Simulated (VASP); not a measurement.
Crystal: TePb3Se2.

```xyz
6
Lattice="-2.2135 2.2135 9.3911 2.2135 -2.2135 9.3911 2.2135 2.2135 -9.3911" Properties=species:S:1:pos:R:3 pbc="T T T"
Te    0.0000    0.0000    0.0000
Pb    0.0000    0.0000   15.6519
Pb    0.0000    0.0000    9.3911
Pb    0.0000    0.0000    3.1304
Se    0.0000    0.0000   12.5215
Se    0.0000    0.0000    6.2608
```

* Program: VASP 6.6.1
* Task: relaxation of cell and atoms
* Functional: PBE
* Potentials or basis: VASP PAW PBE potentials, release 64 (Te, Pb_d, Se)
* Cutoff: 600 eV
* k mesh: 6 × 6 × 6
* Occupations: gaussian, width 0.1 eV
* Spin: no spin polarisation

At the start: pressure 2.0 GPa; volume 30.68 Å³/atom.

Q: How do energy, volume and symmetry change on relaxing?

A: Over 7 steps the energy falls by 13.7 meV/atom and the volume is 32.00 Å³/atom (+4.3 %); space group I4/mmm (No. 139, to 0.1 Å) before and after.

The path:
```csv
step,energy change (eV),largest force (eV/Å),pressure (GPa),volume (Å³)
1,0.0000,0.4064,1.96,184.05
2,-0.0540,0.2782,-0.57,194.22
3,-0.0562,0.2987,-0.18,192.46
4,-0.0649,0.2435,-0.14,192.20
5,-0.0804,0.0810,0.02,191.43
6,-0.0819,0.0233,0.10,191.09
7,-0.0820,0.0247,-0.11,192.00
```

Final structure:
```
Te Pb Se
1.0
    -2.24669    2.24669    9.50961
     2.24669   -2.24669    9.50961
     2.24669    2.24669   -9.50961
Te Pb Se
1 3 2
Direct
  0.00000 0.00000 0.00000
  0.82800 0.82800 0.00000
  0.50000 0.50000 0.00000
  0.17200 0.17200 0.00000
  0.66606 0.66606 0.00000
  0.33394 0.33394 0.00000
```

The PBE cell relaxation behind this (6 atoms in its input) took 36 min on one MPI rank of Intel Xeon 6975P-C (Granite Rapids). Launch command: `mpirun -np 1 vasp_std > vasp.out`. The host was shared with other jobs.
